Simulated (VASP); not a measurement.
# Ag (I4/mmm) in VASP: notebook, part 3 of 3

VASP 6.6.1. Earlier steps stand in the parts before.

### 6 Single point, r2SCAN (strain +0.015 along x and y, +0.000 along z)

Contents of POSCAR:

```
Ag
1.0
    0.0000000000      2.0737465000      2.0431000000
    2.0737465000      0.0000000000      2.0431000000
    2.0737465000      2.0737465000      0.0000000000
Ag
1
Direct
    0.0000000000      0.0000000000      0.0000000000
```

Contents of INCAR.step1:

```
SYSTEM = Ag
ALGO = Normal
EDIFF = 1E-4
ENCUT = 520
GGA = PE
ISMEAR = 0
LASPH = .True.
LCHARG = .False.
LREAL = .False.
LWAVE = .True.
NBANDS = 12
NELM = 60
PREC = Accurate
SIGMA = 0.15
```

Contents of INCAR.step2:

```
SYSTEM = Ag
ALGO = Normal
EDIFF = 1E-6
ENCUT = 520
ISIF = 2
ISMEAR = 0
ISTART = 1
LASPH = .True.
LCHARG = .False.
LMIXTAU = .True.
LREAL = .False.
LWAVE = .False.
METAGGA = R2SCAN
NBANDS = 12
NELM = 60
PREC = Accurate
SIGMA = 0.15
```

Contents of KPOINTS:

```
k-points
0
Gamma
  20 20 20
  0 0 0
```

Potentials or basis: VASP PAW PBE potentials, release 64 (Ag).

Launch:

```
$ cat potpaw_PBE.64/Ag/POTCAR > POTCAR
$ cp INCAR.step1 INCAR
$ mpirun -np 1 vasp_std > vasp.out
$ cp INCAR.step2 INCAR
$ mpirun -np 1 vasp_std > vasp.out
```

OUTCAR:

```text
SYSTEM = Ag
   EDIFF = 1E-6
   ENCUT = 520
   ISIF = 2
   ISMEAR = 0
   ISTART = 1
   LASPH = .True.
   LREAL = .False.
   METAGGA = R2SCAN
   NELM = 60
   PREC = Accurate

 ion  position               nearest neighbor table
   1  0.000  0.000  0.000-

  LATTYP: Found a body centered tetragonal cell.
 ALAT       =     2.9327204252
 C/A-ratio  =     1.3933138546

  Lattice vectors:

 A1 = (   0.0000000000,  -2.0737465000,  -2.0431000000)
 A2 = (   0.0000000000,   2.0737465000,  -2.0431000000)
 A3 = (   2.0737465000,   0.0000000000,   2.0431000000)

Analysis of symmetry for initial positions (statically):
=====================================================================
 Subroutine PRICEL returns:
 Original cell was already a primitive cell.

 Routine SETGRP: Setting up the symmetry group for a
 body centered tetragonal supercell.

 Subroutine GETGRP returns: Found 16 space group operations
 (whereof 16 operations were pure point group operations)
 out of a pool of 16 trial point group operations.

The static configuration has the point symmetry D_4h.

Analysis of symmetry for dynamics (positions and initial velocities):
=====================================================================
 Subroutine PRICEL returns:
 Original cell was already a primitive cell.

 Routine SETGRP: Setting up the symmetry group for a
 body centered tetragonal supercell.

 Subroutine GETGRP returns: Found 16 space group operations
 (whereof 16 operations were pure point group operations)
 out of a pool of 16 trial point group operations.

The dynamic configuration has the point symmetry D_4h.

 Subroutine INISYM returns: Found 16 space group operations
 (whereof 16 operations are pure point group operations),
 and found     1 'primitive' translations

----------------------------------------------------------------------------------------

                                     Primitive cell

  volume of cell :      17.5724

  direct lattice vectors                    reciprocal lattice vectors
     0.000000000  2.073746500  2.043100000    -0.241109509  0.241109509  0.244726151
     2.073746500  0.000000000  2.043100000     0.241109509 -0.241109509  0.244726151
     2.073746500  2.073746500  0.000000000     0.241109509  0.241109509 -0.244726151

  length of vectors
     2.911130735  2.911130735  2.932720425     0.419712377  0.419712377  0.419712377

  position of ions in fractional coordinates (direct lattice)
     0.000000000  0.000000000  0.000000000

  ion indices of the primitive-cell ions
   primitive index   ion index
                 1           1

----------------------------------------------------------------------------------------

 KPOINTS: k-points

Automatic generation of k-mesh.
 Grid dimensions read from file:
 generate k-points for:   20   20   20

 Generating k-lattice:

  Cartesian coordinates                     Fractional coordinates (reciprocal lattice)
    -0.012055475  0.012055475  0.012236308     0.050000000  0.000000000  0.000000000
     0.012055475 -0.012055475  0.012236308     0.000000000  0.050000000  0.000000000
     0.012055475  0.012055475 -0.012236308     0.000000000  0.000000000  0.050000000

  Length of vectors
     0.020985619  0.020985619  0.020985619

  Shift w.r.t. Gamma in fractional coordinates (k-lattice)
     0.000000000  0.000000000  0.000000000

 Subroutine IBZKPT returns following result:
 ===========================================

 Found    641 irreducible k-points:

 Following reciprocal coordinates:
            Coordinates               Weight
  0.000000  0.000000  0.000000      1.000000
  0.050000  0.000000  0.000000      8.000000
  0.100000  0.000000  0.000000      8.000000
  0.150000  0.000000  0.000000      8.000000
  0.200000  0.000000  0.000000      8.000000
  0.250000  0.000000  0.000000      8.000000
[... 16 lines left out ...]
 -0.400000  0.050000  0.000000      8.000000
 -0.350000  0.050000  0.000000      8.000000
 [... further k-points ...]
   k-points           NKPTS =    641   k-points in BZ     NKDIM =    641   number of bands    NBANDS=     12
   number of dos      NEDOS =    301   number of ions     NIONS =      1
   total plane-waves  NPLWV =  13824
   dimension x,y,z NGX =    24 NGY =   24 NGZ =   24
   dimension x,y,z NGXF=    48 NGYF=   48 NGZF=   48
   ions per type =               1
   NGX,Y,Z   is equivalent  to a cutoff of  13.71, 13.71, 13.60 a.u.
   NGXF,Y,Z  is equivalent  to a cutoff of  27.41, 27.41, 27.21 a.u.
 SYSTEM =  Ag
   PREC   = accura    normal or accurate (medium, high low for compatibility)
   ISTART =      1    job   : 0-new  1-cont  2-samecut
   ICHARG =      0    charge: 1-file 2-atom 10-const
   ISPIN  =      1    spin polarized calculation?
   LNONCOLLINEAR =      F non collinear calculations
   LSORBIT =      F    spin-orbit coupling
   LASPH  =      T    aspherical Exc in radial PAW
   ENCUT  =  520.0 eV  38.22 Ry    6.18 a.u.   5.41  5.41  5.45*2*pi/ulx,y,z
   NELM   =     60;   NELMIN=  2; NELMDL=  0     # of ELM steps
   EDIFF  = 0.1E-05   stopping-criterion for ELM
   LREAL  =      F    real-space projection
   EDIFFG = 0.1E-04   stopping-criterion for IOM
   NSW    =      0    number of steps for IOM
   IBRION =     -1    ionic relax: 0-MD 1-quasi-New 2-CG
   NFREE  =      0    steps in history (QN), initial steepest desc. (CG)
   ISIF   =      2    stress and relaxation
   ISYM   =      2    0-nonsym 1-usesym 2-fastsym
   POTIM  = 0.5000    time-step for ionic-motion
   TEBEG  =    0.0;   TEEND  =   0.0 temperature during run
   PSTRESS=    0.0 pullay stress
   NELECT =      11.0000    total number of electrons
   NUPDOWN=      -1.0000    fix difference up-down
   EMIN   =  10.00;   EMAX   =-10.00  energy-range for DOS
   EFERMI =   0.00;   METHOD = LEGACY
   ISMEAR =     0;   SIGMA  =   0.15  broadening in eV -4-tet -1-fermi 0-gaus
   EFERMI_NEDOS =   21; number of points for ismear=-14 and -15
   IALGO  =     38    algorithm
   IMIX   =      4    mixing-type and parameters
     AMIX     =   0.40;   BMIX     =  1.00
     AMIX_MAG =   1.60;   BMIX_MAG =  1.00
  volume/ion in A,a.u.               =      17.57       118.58
  Fermi-wavevector in a.u.,A,eV,Ry     =   1.400432  2.646433 26.683885  1.961210
  Thomas-Fermi vector in A             =   2.523393
   LORBIT       =      0    0 simple, 1 ext, 2 COOP (PROOUT), +10 PAW based schemes
   METAGGA = R2SCAN    functional components
   LHFCALC =     F    Hartree Fock is set to
   AEXX    =    0.0000 exact exchange contribution
   IVDW    =     0    specifies the selected vdW correction
   LEPSILON=     F    determine dielectric tensor
   LRPA    =     F    only Hartree local field effects (RPA)
 non-spin polarized calculation
 Gauss-broadening in eV      SIGMA  =   0.15
  energy-cutoff  :      520.00
  volume of cell :       17.57
 maximum number of plane-waves:       503
 NGX is ok and might be reduce to    24

 number of electron      10.9999998 magnetization

 Free energy of the ion-electron system (eV)
  ---------------------------------------------------
  ext. energy  EPLUGINS =         0.00000000
  ---------------------------------------------------
  free energy    TOTEN  =       -21.35978195 eV

  energy without entropy =      -21.35761946  energy(sigma->0) =      -21.35870071

 E-fermi :   8.0329     XC(G=0): -12.7600

 val. band max:        8.0326182017   @ k =   0.5000   0.1000   0.3000
 cond. band min:       8.0341763792   @ k =   0.4500   0.3000   0.0000
 fundamental gap:      0.0015581774
 Fermi energy:         8.0328558331

 k-point     1 :       0.0000    0.0000    0.0000
  band No.  band energies     occupation
      1       0.2901      2.00000
      2       2.9616      2.00000
      3       2.9616      2.00000
      4       3.0509      2.00000
      5       3.9335      2.00000
      6       4.0258      2.00000
      7      24.6003      0.00000
      8      28.0757      0.00000
      9      28.0757      0.00000
     10      28.2588      0.00000
     11      33.0243      0.00000
     12      33.7699      0.00000
[... 331 lines left out ...]
 k-point    24 :      -0.3500    0.0500    0.0000
  band No.  band energies     occupation
      1       1.6367      2.00000
      2       3.0388      2.00000
      3       3.0813      2.00000
      4       4.3514      2.00000
      5       4.4258      2.00000
      6       5.6539      2.00000
      7      14.9282      0.00000
      8      24.1884      0.00000
      9      25.9941      0.00000
     10      27.4018      0.00000
     11      30.9244      0.00000
     12      31.4548      0.00000

 [... further k-points ...]

------------------------ aborting loop because EDIFF is reached ----------------------------------------

  FORCE on cell =-STRESS in cart. coord.  units (eV):
  Direction    XX          YY          ZZ          XY          YZ          ZX
  --------------------------------------------------------------------------------------
  -------------------------------------------------------------------------------------
  Total       -0.1857605     -0.1857605     -0.1336153      0.0000000      0.0000000      0.0000000
  in kB      -16.9368674    -16.9368674    -12.1824853      0.0000000      0.0000000      0.0000000
  external PRESSURE =     -15.3520733 kB  Pullay stress =       0.0000000 kB

 VOLUME and BASIS-vectors are now :
 -----------------------------------------------------------------------------
  energy-cutoff  :      520.00
  volume of cell :       17.57
      direct lattice vectors                 reciprocal lattice vectors
     0.000000000  2.073746500  2.043100000    -0.241109509  0.241109509  0.244726151
     2.073746500  0.000000000  2.043100000     0.241109509 -0.241109509  0.244726151
     2.073746500  2.073746500  0.000000000     0.241109509  0.241109509 -0.244726151

 POSITION                                       TOTAL-FORCE (eV/Angst)
 -----------------------------------------------------------------------------------
      0.00000      0.00000      0.00000         0.000000     -0.000000      0.000000
 -----------------------------------------------------------------------------------
    total drift:                               -0.000000      0.000000     -0.000000

  FREE ENERGIE OF THE ION-ELECTRON SYSTEM (eV)
  ---------------------------------------------------
  free  energy   TOTEN  =       -21.3597819495 eV

  energy  without entropy=      -21.3576194621  energy(sigma->0) =      -21.35870071
```

Run time: 2 min. Hardware: 1 thread of Intel Xeon 6975P-C (Granite Rapids), shared host; peak memory 0.25 GiB.

What came out:

```
Free energy            : -21.3598 eV
Pressure               : -1.5 GPa
Band gap on the k mesh : zero (an odd number of electrons rules out a gap without spin polarisation)
```

Stress tensor (GPa, compression positive):
```
-1.69  0.00  0.00
 0.00 -1.69  0.00
 0.00  0.00 -1.22
```

Levels at points of the mesh, in eV from the Fermi level:
```tsv
k point	band 2	band 3	band 4	band 5	band 6	band 7	band 8	band 9	band 10	band 11
(0.00, 0.00, 0.00)	-5.07	-5.07	-4.98	-4.10	-4.01	16.57	20.04	20.04	20.23	24.99
(0.50, 0.00, 0.00)	-5.11	-5.02	-3.30	-3.26	-0.26	3.53	15.78	18.09	18.47	22.99
(0.50, 0.50, 0.00)	-6.49	-3.32	-3.07	-3.07	1.92	6.97	10.78	10.78	17.13	17.27
(0.50, 0.00, 0.50)	-6.50	-3.31	-3.11	-3.04	1.66	6.60	11.05	11.06	17.39	17.55
```

Caveat: the cell differs from its parent crystal (strain +0.015 along x and y, +0.000 along z); the PAW data sets were made with another functional, which shifts forces and pressure a little.

### 7 Overview

```csv
cell,gap on the mesh (eV),pressure (GPa)
"a = 2.891, b = 2.891, c = 2.803 Å, angles 61.0, 61.0, 58.0°, 1 atom",none,5.6
"a = 2.911, b = 2.911, c = 2.889 Å, angles 60.2, 60.2, 59.5°, 1 atom",none,0.0
"a = 2.890, b = 2.890, c = 2.933 Å, angles 59.5, 59.5, 61.0°, 1 atom",none,0.0
"a = 2.933, b = 2.933, c = 2.889 Å, angles 60.5, 60.5, 59.0°, 1 atom",none,-1.5
"a = 2.911, b = 2.911, c = 2.933 Å, angles 59.8, 59.8, 60.5°, 1 atom",none,-1.5
```

Alike in all rows: task single point; level r2SCAN; potentials or basis VASP PAW PBE potentials, release 64 (Ag); no spin polarisation; k mesh 20 × 20 × 20; cutoff (eV) 520; smearing gaussian 0.15 eV.

Caveats: the PAW data sets were made with another functional, which shifts forces and pressure a little; the cell stands under pressure (at least some runs).

Total energies depend on the potentials used, so only differences within one code and one set of settings carry meaning.

The gap in the log of VASP goes by the Fermi energy; the results here count the filled bands.